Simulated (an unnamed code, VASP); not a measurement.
One calculation of BN, two programs

```
CELL_PARAMETERS angstrom
3.20742 0.00000 0.00000
0.00000 3.20742 0.00000
0.00000 0.00000 3.63159
ATOMIC_POSITIONS crystal
B 0.00000 0.50000 0.00002
B 0.50000 0.00000 0.99998
N 0.00000 0.00000 0.00000
N 0.50000 0.50000 0.00000
```

Alike in both runs: functional r2SCAN; k mesh 6 × 6 × 4; occupations gaussian, width 0.1 eV; no spin polarisation.

The unnamed code relaxed the structure, and its values are those at the end. VASP's run is a single point on that final structure, the one shown.

|  | VASP | unnamed code |
| --- | --- | --- |
| version | VASP 6.6.1 | unnamed code |
| potentials or method | VASP PAW PBE potentials, release 64 (B, N) | scalar-relativistic, plane waves, PAW |
| plane-wave cutoff (eV) | 520 | 500 |
| valence electrons in the cell | 16 | 16 |

VASP gave:

```
gap on the k mesh at the Fermi level (eV) : none
pressure (GPa)                            : 0.4
```

Q: What did the unnamed code give for the same quantities?

A: gap on the k mesh at the Fermi level (eV): none; pressure (GPa): 0.0.

VASP's potentials were made for PBE, not for r2SCAN. A gap of «none» marks a metal or a gap that the smearing closes.

The k mesh is coarse, so the values compare programs but aren't converged.

Cost of the runs:

- unnamed code: 26 s of wall time on 1 thread of an Arm Neoverse V2, started by `dft run input.yaml --threads 1 --pin off --max-ram 3072MiB --backend cpu --events-out ev --progress --plain --runs-dir out`.

Each run was timed once on a host shared with other jobs, which can slow it. The unnamed code's time covers its whole relaxation, of 9 steps. The unnamed code was a development build.
